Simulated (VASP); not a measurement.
MgSe:

```
CELL_PARAMETERS angstrom
0.00000 2.73628 2.73628
2.73628 0.00000 2.73628
2.73628 2.73628 0.00000
ATOMIC_POSITIONS crystal
Mg 0.00000 0.00000 0.00000
Se 0.50000 0.50000 0.50000
```

Program: VASP 6.6.1. Alike in all runs: task single point; potentials or basis VASP PAW PBE potentials, release 64 (Mg, Se); no spin polarisation; cell as given; smearing gaussian 0.01 eV.

Q: Order these runs on this cell by their band gap on the k mesh, lowest first.
A. level PBE-based screened hybrid with 40 % exact exchange; k mesh 4 × 4 × 4; cutoff (eV) 520; grid for exact exchange (PRECFOCK) Normal; share of exact exchange 0.4; screening parameter 0.2078 1/Å
B. level PBE; k mesh 3 × 3 × 3; cutoff (eV) 600
C. level PBE0; k mesh 4 × 4 × 4; cutoff (eV) 520; grid for exact exchange (PRECFOCK) Normal; share of exact exchange 0.25

A: B (2.47 eV), A (3.17 eV), C (3.37 eV).

Caveats: all runs use coarse meshes; an odd mesh through Γ misses points on the zone boundary, where band edges can lie (at least some runs).

A k mesh can miss the band edges, odd and even meshes differently.

Timing: 3 timed runs behind this (inputs of 2 atoms) needed 7.5 s to 4 min of wall time each, on one MPI rank of AMD EPYC 7R13 (Zen 3). Among them: PBE single point, 7.5 s; PBE0 single point, 2.8 min. Launch command: `mpirun -np 1 vasp_std > vasp.out`. This isn't a like-for-like benchmark. The hosts were shared with other jobs.
